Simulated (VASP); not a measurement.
# Mg3Be (Pm-3m) in VASP: a series of runs

Mg3Be is run at these levels: PBE; tasks: single point.

Program: VASP 6.6.1. These are calculated values, not measurements. Logs are shortened: lines on timing, memory, paths and dates and some standing lists are left out, and cuts for length are marked.

### Step 1. The cell of the first run

Symmetry: Pm-3m, No. 221, cubic system. Conventional cell: a = 4.225 Å, b = 4.225 Å, c = 4.225 Å, α = 90.00°, β = 90.00°, γ = 90.00°. Within 3.9 Å of Mg (site symmetry 4/mmm) lie 8 Mg at 2.99 Å and 4 Be at 2.99 Å. Within 3.9 Å of Be (site symmetry m-3m) lie 12 Mg at 2.99 Å.

### Step 2. Single point, PBE

File INCAR:

```
SYSTEM = Mg3Be
PREC = Accurate ; ENCUT = 600
EDIFF = 1E-6 ; ISMEAR = 0
SIGMA = 0.1 ; LREAL = .False.
LASPH = .True. ; NELM = 120
ALGO = Normal ; ISIF = 2
LWAVE = .False. ; LCHARG = .False.
GGA = PE ; NBANDS = 12
GGA_COMPAT = .False.
```

File KPOINTS:

```
Automatic mesh
0
Gamma
  12 12 12
  0 0 0
```

File POSCAR:

```
Mg3Be
1.0
    4.2253250963      0.0000000000      0.0000000000
    0.0000000000      4.2253250963      0.0000000000
    0.0000000000      0.0000000000      4.2253250963
Mg Be
3 1
Direct
    0.0000000000      0.5000000000      0.5000000000
    0.5000000000      0.0000000000      0.5000000000
    0.5000000000      0.5000000000      0.0000000000
    0.0000000000      0.0000000000      0.0000000000
```

Potentials or basis: VASP PAW PBE potentials, release 64 (Mg, Be).

Run with:

```
> cat potpaw_PBE.64/Mg/POTCAR potpaw_PBE.64/Be/POTCAR > POTCAR
> mpirun -np 1 vasp_std > vasp.out
```

OUTCAR:

```text
SYSTEM = Mg3Be
   PREC = Accurate
   ENCUT = 600
   EDIFF = 1E-6
   ISMEAR = 0
   LREAL = .False.
   LASPH = .True.
   NELM = 120
   ISIF = 2
   GGA = PE

 ion  position               nearest neighbor table
   1  0.000  0.500  0.500-   2 2.99   3 2.99   4 2.99   3 2.99   4 2.99   2 2.99   4 2.99   4 2.99
                             2 2.99   3 2.99   3 2.99   2 2.99
   2  0.500  0.000  0.500-   1 2.99   3 2.99   4 2.99   3 2.99   4 2.99   1 2.99   3 2.99   3 2.99
                             1 2.99   4 2.99   4 2.99   1 2.99
   3  0.500  0.500  0.000-   1 2.99   2 2.99   4 2.99   1 2.99   2 2.99   2 2.99   4 2.99   2 2.99
                             1 2.99   4 2.99   1 2.99   4 2.99
   4  0.000  0.000  0.000-   1 2.99   2 2.99   3 2.99   1 2.99   2 2.99   1 2.99   3 2.99   1 2.99
                             2 2.99   3 2.99   2 2.99   3 2.99

  LATTYP: Found a simple cubic cell.
 ALAT       =     4.2253250963

  Lattice vectors:

 A1 = (   4.2253250963,   0.0000000000,   0.0000000000)
 A2 = (   0.0000000000,   4.2253250963,   0.0000000000)
 A3 = (   0.0000000000,   0.0000000000,   4.2253250963)

Analysis of symmetry for initial positions (statically):
=====================================================================
 Subroutine PRICEL returns:
 Original cell was already a primitive cell.

 Routine SETGRP: Setting up the symmetry group for a
 simple cubic supercell.

 Subroutine GETGRP returns: Found 48 space group operations
 (whereof 48 operations were pure point group operations)
 out of a pool of 48 trial point group operations.

The static configuration has the point symmetry O_h .

Analysis of symmetry for dynamics (positions and initial velocities):
=====================================================================
 Subroutine PRICEL returns:
 Original cell was already a primitive cell.

 Routine SETGRP: Setting up the symmetry group for a
 simple cubic supercell.

 Subroutine GETGRP returns: Found 48 space group operations
 (whereof 48 operations were pure point group operations)
 out of a pool of 48 trial point group operations.

The dynamic configuration has the point symmetry O_h .

 Subroutine INISYM returns: Found 48 space group operations
 (whereof 48 operations are pure point group operations),
 and found     1 'primitive' translations

----------------------------------------------------------------------------------------

                                     Primitive cell

  volume of cell :      75.4363

  direct lattice vectors                    reciprocal lattice vectors
     4.225325096  0.000000000  0.000000000     0.236668180  0.000000000  0.000000000
     0.000000000  4.225325096  0.000000000     0.000000000  0.236668180  0.000000000
     0.000000000  0.000000000  4.225325096     0.000000000  0.000000000  0.236668180
[... 107 lines left out ...]
     AMIX     =   0.40;   BMIX     =  1.00
     AMIX_MAG =   1.60;   BMIX_MAG =  1.00
  volume/ion in A,a.u.               =      18.86       127.27
  Fermi-wavevector in a.u.,A,eV,Ry     =   0.774898  1.464345  8.169854  0.600467
  Thomas-Fermi vector in A             =   1.877052
   LORBIT       =      0    0 simple, 1 ext, 2 COOP (PROOUT), +10 PAW based schemes
   GGA     = PE    functional components
   LHFCALC =     F    Hartree Fock is set to
   AEXX    =    0.0000 exact exchange contribution
   IVDW    =     0    specifies the selected vdW correction
   LEPSILON=     F    determine dielectric tensor
   LRPA    =     F    only Hartree local field effects (RPA)
 non-spin polarized calculation
 Gauss-broadening in eV      SIGMA  =   0.10
  energy-cutoff  :      600.00
  volume of cell :       75.44
 maximum number of plane-waves:      2542
 NGX is ok and might be reduce to    36

 number of electron       8.0000000 magnetization

 Free energy of the ion-electron system (eV)
  ---------------------------------------------------
  ext. energy  EPLUGINS =         0.00000000
  ---------------------------------------------------
  free energy    TOTEN  =        -7.13889929 eV

  energy without entropy =       -7.12846516  energy(sigma->0) =       -7.13368223

 E-fermi :   3.0856     XC(G=0):  -8.8558

 val. band max:        3.0828873214   @ k =   0.3333   0.2500   0.0833
 cond. band min:       3.1075577052   @ k =   0.1667   0.1667   0.0000
 fundamental gap:      0.0246703839
 Fermi energy:         3.0855808972

 k-point     1 :       0.0000    0.0000    0.0000
  band No.  band energies     occupation
      1      -4.4017      2.00000
      2       2.7113      2.00000
      3       2.7113      2.00000
      4       2.7113      2.00000
      5       3.4125      0.00000
      6       4.8279      0.00000
      7       4.8279      0.00000
      8       9.3241      0.00000
      9       9.3241      0.00000
     10       9.3241      0.00000
     11      10.4193      0.00000
     12      10.4193      0.00000
[... 331 lines left out ...]
 k-point    24 :       0.4167    0.3333    0.0000
  band No.  band energies     occupation
      1      -2.1181      2.00000
      2      -0.8132      2.00000
      3       0.4653      2.00000
      4       1.7350      2.00000
      5       4.5820      0.00000
      6       6.2178      0.00000
      7       6.6147      0.00000
      8       7.7352      0.00000
      9       7.8142      0.00000
     10       8.8223      0.00000
     11       8.9817      0.00000
     12      10.2446      0.00000

 [... further k-points ...]

------------------------ aborting loop because EDIFF is reached ----------------------------------------

  FORCE on cell =-STRESS in cart. coord.  units (eV):
  Direction    XX          YY          ZZ          XY          YZ          ZX
  --------------------------------------------------------------------------------------
  -------------------------------------------------------------------------------------
  Total       -0.0647176     -0.0647176     -0.0647176      0.0000000     -0.0000000      0.0000000
  in kB       -1.3745253     -1.3745253     -1.3745253      0.0000000     -0.0000000      0.0000000
  external PRESSURE =      -1.3745253 kB  Pullay stress =       0.0000000 kB

 VOLUME and BASIS-vectors are now :
 -----------------------------------------------------------------------------
  energy-cutoff  :      600.00
  volume of cell :       75.44
      direct lattice vectors                 reciprocal lattice vectors
     4.225325096  0.000000000  0.000000000     0.236668180  0.000000000  0.000000000
     0.000000000  4.225325096  0.000000000     0.000000000  0.236668180  0.000000000
     0.000000000  0.000000000  4.225325096     0.000000000  0.000000000  0.236668180

 POSITION                                       TOTAL-FORCE (eV/Angst)
 -----------------------------------------------------------------------------------
      0.00000      2.11266      2.11266         0.000000      0.000000      0.000000
      2.11266      0.00000      2.11266         0.000000      0.000000      0.000000
      2.11266      2.11266      0.00000         0.000000      0.000000      0.000000
      0.00000      0.00000      0.00000         0.000000      0.000000      0.000000
 -----------------------------------------------------------------------------------
    total drift:                                0.000000     -0.000000     -0.000000

  FREE ENERGIE OF THE ION-ELECTRON SYSTEM (eV)
  ---------------------------------------------------
  free  energy   TOTEN  =        -7.1388992916 eV

  energy  without entropy=       -7.1284651629  energy(sigma->0) =       -7.13368223
```

stdout:

```text
POSCAR found type information on POSCAR MgBe
 POSCAR found :  2 types and       4 ions
 scaLAPACK will be used
 LDA part: xc-table for (Slater+PW92), standard interpolation
 POSCAR, INCAR and KPOINTS ok, starting setup
 FFT: planning ... GRIDC
 FFT: planning ... GRID_SOFT
 FFT: planning ... GRID
 WAVECAR not read
 entering main loop
```

Wall time 53 s (1 thread of Intel Xeon (Emerald Rapids), shared host); peak memory 0.26 GiB.

Results:

```
Free energy            : -7.1389 eV
Pressure               : -0.1 GPa
Band gap on the k mesh : zero (bands 4 and 5 overlap by 2.94 eV)
```

### Step 3. Single point, PBE

This run uses another cell than the first one, of 15.53 Å³/atom.

File INCAR:

```
PREC = Accurate ; ENCUT = 600
EDIFF = 1E-6 ; ISMEAR = 0
SIGMA = 0.1 ; LREAL = F
LASPH = T ; NELM = 120
ALGO = Normal ; ISIF = 2
LWAVE = F ; LCHARG = T
GGA = PE ; LELF = T
LVHAR = T ; NBANDS = 12
GGA_COMPAT = F
```

File KPOINTS:

```
Automatic mesh
0
Gamma
  4 4 4
```

File POSCAR:

```
Mg3Be
1.0
    3.9600514883      0.0000000000      0.0000000000
    0.0000000000      3.9600514883      0.0000000000
    0.0000000000      0.0000000000      3.9600514883
Mg Be
3 1
Direct
    0.0000000000      0.5000000000      0.5000000000
    0.5000000000      0.0000000000      0.5000000000
    0.5000000000      0.5000000000      0.0000000000
    0.0000000000      0.0000000000      0.0000000000
```

Potentials or basis: VASP PAW PBE potentials, release 64 (Mg, Be).

Run with:

```
> cat potpaw_PBE.64/Mg/POTCAR potpaw_PBE.64/Be/POTCAR > POTCAR
> mpirun -np 1 vasp_std > vasp.out
```

OUTCAR:

```text
PREC = Accurate
   ENCUT = 600
   EDIFF = 1E-6
   ISMEAR = 0
   LREAL = F
   LASPH = T
   NELM = 120
   ISIF = 2
   GGA = PE

 ion  position               nearest neighbor table
   1  0.000  0.500  0.500-   2 2.80   3 2.80   4 2.80   3 2.80   4 2.80   2 2.80   4 2.80   4 2.80
                             2 2.80   3 2.80   3 2.80   2 2.80
   2  0.500  0.000  0.500-   1 2.80   3 2.80   4 2.80   3 2.80   4 2.80   1 2.80   3 2.80   3 2.80
                             1 2.80   4 2.80   4 2.80   1 2.80
   3  0.500  0.500  0.000-   1 2.80   2 2.80   4 2.80   1 2.80   2 2.80   2 2.80   4 2.80   2 2.80
                             1 2.80   4 2.80   1 2.80   4 2.80
   4  0.000  0.000  0.000-   1 2.80   2 2.80   3 2.80   1 2.80   2 2.80   1 2.80   3 2.80   1 2.80
                             2 2.80   3 2.80   2 2.80   3 2.80

  LATTYP: Found a simple cubic cell.
 ALAT       =     3.9600514883

  Lattice vectors:

 A1 = (   3.9600514883,   0.0000000000,   0.0000000000)
 A2 = (   0.0000000000,   3.9600514883,   0.0000000000)
 A3 = (   0.0000000000,   0.0000000000,   3.9600514883)

Analysis of symmetry for initial positions (statically):
=====================================================================
 Subroutine PRICEL returns:
 Original cell was already a primitive cell.

 Routine SETGRP: Setting up the symmetry group for a
 simple cubic supercell.

 Subroutine GETGRP returns: Found 48 space group operations
 (whereof 48 operations were pure point group operations)
 out of a pool of 48 trial point group operations.

The static configuration has the point symmetry O_h .

Analysis of symmetry for dynamics (positions and initial velocities):
=====================================================================
 Subroutine PRICEL returns:
 Original cell was already a primitive cell.

 Routine SETGRP: Setting up the symmetry group for a
 simple cubic supercell.

 Subroutine GETGRP returns: Found 48 space group operations
 (whereof 48 operations were pure point group operations)
 out of a pool of 48 trial point group operations.

The dynamic configuration has the point symmetry O_h .

 Subroutine INISYM returns: Found 48 space group operations
 (whereof 48 operations are pure point group operations),
 and found     1 'primitive' translations

----------------------------------------------------------------------------------------

                                     Primitive cell

  volume of cell :      62.1016

  direct lattice vectors                    reciprocal lattice vectors
     3.960051488  0.000000000  0.000000000     0.252521969  0.000000000  0.000000000
     0.000000000  3.960051488  0.000000000     0.000000000  0.252521969  0.000000000
     0.000000000  0.000000000  3.960051488     0.000000000  0.000000000  0.252521969

  length of vectors
     3.960051488  3.960051488  3.960051488     0.252521969  0.252521969  0.252521969

  position of ions in fractional coordinates (direct lattice)
     0.000000000  0.500000000  0.500000000
     0.500000000  0.000000000  0.500000000
     0.500000000  0.500000000  0.000000000
     0.000000000  0.000000000  0.000000000

  ion indices of the primitive-cell ions
   primitive index   ion index
                 1           1
                 2           2
                 3           3
[... 42 lines left out ...]
   total plane-waves  NPLWV =  32768
   dimension x,y,z NGX =    32 NGY =   32 NGZ =   32
   dimension x,y,z NGXF=    64 NGYF=   64 NGZF=   64
   ions per type =               3   1
   NGX,Y,Z   is equivalent  to a cutoff of  13.43, 13.43, 13.43 a.u.
   NGXF,Y,Z  is equivalent  to a cutoff of  26.87, 26.87, 26.87 a.u.
 SYSTEM =  unknown system
   PREC   = accura    normal or accurate (medium, high low for compatibility)
   ISTART =      0    job   : 0-new  1-cont  2-samecut
   ICHARG =      2    charge: 1-file 2-atom 10-const
   ISPIN  =      1    spin polarized calculation?
   LNONCOLLINEAR =      F non collinear calculations
   LSORBIT =      F    spin-orbit coupling
   LASPH  =      T    aspherical Exc in radial PAW
   ENCUT  =  600.0 eV  44.10 Ry    6.64 a.u.   7.91  7.91  7.91*2*pi/ulx,y,z
   NELM   =    120;   NELMIN=  2; NELMDL= -5     # of ELM steps
   EDIFF  = 0.1E-05   stopping-criterion for ELM
   LREAL  =      F    real-space projection
   EDIFFG = 0.1E-04   stopping-criterion for IOM
   NSW    =      0    number of steps for IOM
   IBRION =     -1    ionic relax: 0-MD 1-quasi-New 2-CG
   NFREE  =      0    steps in history (QN), initial steepest desc. (CG)
   ISIF   =      2    stress and relaxation
   ISYM   =      2    0-nonsym 1-usesym 2-fastsym
   POTIM  = 0.5000    time-step for ionic-motion
   TEBEG  =    0.0;   TEEND  =   0.0 temperature during run
   PSTRESS=    0.0 pullay stress
   NELECT =       8.0000    total number of electrons
   NUPDOWN=      -1.0000    fix difference up-down
   EMIN   =  10.00;   EMAX   =-10.00  energy-range for DOS
   EFERMI =   0.00;   METHOD = LEGACY
   ISMEAR =     0;   SIGMA  =   0.10  broadening in eV -4-tet -1-fermi 0-gaus
   EFERMI_NEDOS =   21; number of points for ismear=-14 and -15
   IALGO  =     38    algorithm
   IMIX   =      4    mixing-type and parameters
     AMIX     =   0.40;   BMIX     =  1.00
     AMIX_MAG =   1.60;   BMIX_MAG =  1.00
  volume/ion in A,a.u.               =      15.53       104.77
  Fermi-wavevector in a.u.,A,eV,Ry     =   0.826807  1.562438  9.301070  0.683609
  Thomas-Fermi vector in A             =   1.938902
   LORBIT       =      0    0 simple, 1 ext, 2 COOP (PROOUT), +10 PAW based schemes
   GGA     = PE    functional components
   LHFCALC =     F    Hartree Fock is set to
   AEXX    =    0.0000 exact exchange contribution
   IVDW    =     0    specifies the selected vdW correction
   LEPSILON=     F    determine dielectric tensor
   LRPA    =     F    only Hartree local field effects (RPA)
 non-spin polarized calculation
 Gauss-broadening in eV      SIGMA  =   0.10
  energy-cutoff  :      600.00
  volume of cell :       62.10
 maximum number of plane-waves:      2103
 NGX is ok and might be reduce to    32

 number of electron       8.0000000 magnetization

 Free energy of the ion-electron system (eV)
  ---------------------------------------------------
  ext. energy  EPLUGINS =         0.00000000
  ---------------------------------------------------
  free energy    TOTEN  =        -6.75656078 eV

  energy without entropy =       -6.74837952  energy(sigma->0) =       -6.75247015

 E-fermi :   4.4207     XC(G=0):  -9.4884

 val. band max:        4.3075654100   @ k =   0.2500   0.0000   0.0000
 cond. band min:       4.4308941903   @ k =   0.5000   0.5000   0.2500
 fundamental gap:      0.1233287804
 Fermi energy:         4.4207147633

 k-point     1 :       0.0000    0.0000    0.0000
  band No.  band energies     occupation
      1      -4.1272      2.00000
      2       3.8240      2.00000
      3       3.8240      2.00000
      4       3.8240      2.00000
      5       4.6478      0.00132
      6       6.2673      0.00000
      7       6.2673      0.00000
      8      11.4975      0.00000
      9      11.4975      0.00000
     10      11.4975      0.00000
     11      12.1225      0.00000
     12      12.1225      0.00000
[... 121 lines left out ...]
 k-point    10 :       0.5000    0.5000    0.5000
  band No.  band energies     occupation
      1       1.9245      2.00000
      2       1.9245      2.00000
      3       1.9245      2.00000
      4       2.0110      2.00000
      5       2.3132      2.00000
      6       3.6366      2.00000
      7       3.6366      2.00000
      8       3.6366      2.00000
      9      15.9055      0.00000
     10      15.9055      0.00000
     11      15.9055      0.00000
     12      18.4678      0.00000

------------------------ aborting loop because EDIFF is reached ----------------------------------------

  FORCE on cell =-STRESS in cart. coord.  units (eV):
  Direction    XX          YY          ZZ          XY          YZ          ZX
  --------------------------------------------------------------------------------------
  -------------------------------------------------------------------------------------
  Total        4.8946171      4.8946171      4.8946171      0.0000000     -0.0000000      0.0000000
  in kB      126.2777431    126.2777431    126.2777431      0.0000000     -0.0000000      0.0000000
  external PRESSURE =     126.2777431 kB  Pullay stress =       0.0000000 kB

 VOLUME and BASIS-vectors are now :
 -----------------------------------------------------------------------------
  energy-cutoff  :      600.00
  volume of cell :       62.10
      direct lattice vectors                 reciprocal lattice vectors
     3.960051488  0.000000000  0.000000000     0.252521969  0.000000000  0.000000000
     0.000000000  3.960051488  0.000000000     0.000000000  0.252521969  0.000000000
     0.000000000  0.000000000  3.960051488     0.000000000  0.000000000  0.252521969

 POSITION                                       TOTAL-FORCE (eV/Angst)
 -----------------------------------------------------------------------------------
      0.00000      1.98003      1.98003         0.000000      0.000000      0.000000
      1.98003      0.00000      1.98003         0.000000      0.000000      0.000000
      1.98003      1.98003      0.00000         0.000000      0.000000      0.000000
      0.00000      0.00000      0.00000         0.000000      0.000000      0.000000
 -----------------------------------------------------------------------------------
    total drift:                               -0.000000      0.000000      0.000000

  FREE ENERGIE OF THE ION-ELECTRON SYSTEM (eV)
  ---------------------------------------------------
  free  energy   TOTEN  =        -6.7565607809 eV

  energy  without entropy=       -6.7483795223  energy(sigma->0) =       -6.75247015
```

Wall time 12 s (1 thread of Intel Xeon 8481C, shared host); peak memory 0.17 GiB.

Results:

```yaml
Free_energy: -6.7566 eV
Pressure: 12.6 GPa
Band_gap_on_the_k_mesh: zero (bands 4 and 5 overlap by 3.00 eV)
```

Levels at points of the mesh, in eV from the Fermi level:
| k point | band 1 | band 2 | band 3 | band 4 | band 5 | band 6 | band 7 | band 8 |
| --- | --- | --- | --- | --- | --- | --- | --- | --- |
| (0.00, 0.00, 0.00) | -8.55 | -0.60 | -0.60 | -0.60 | 0.23 | 1.85 | 1.85 | 7.08 |
| (0.50, 0.00, 0.00) | -6.31 | -6.24 | 0.89 | 0.89 | 1.43 | 2.21 | 2.21 | 2.97 |
| (0.50, 0.50, 0.00) | -4.21 | -4.08 | -4.08 | -3.97 | 2.07 | 3.92 | 4.59 | 4.59 |
| (0.50, 0.50, 0.50) | -2.50 | -2.50 | -2.50 | -2.41 | -2.11 | -0.78 | -0.78 | -0.78 |

Caveat: the k points lie up to 0.40 Å⁻¹ apart, too coarse for converged energies and pressures of a metal.

The gap in the log of VASP goes by the Fermi energy; the results here count the filled bands.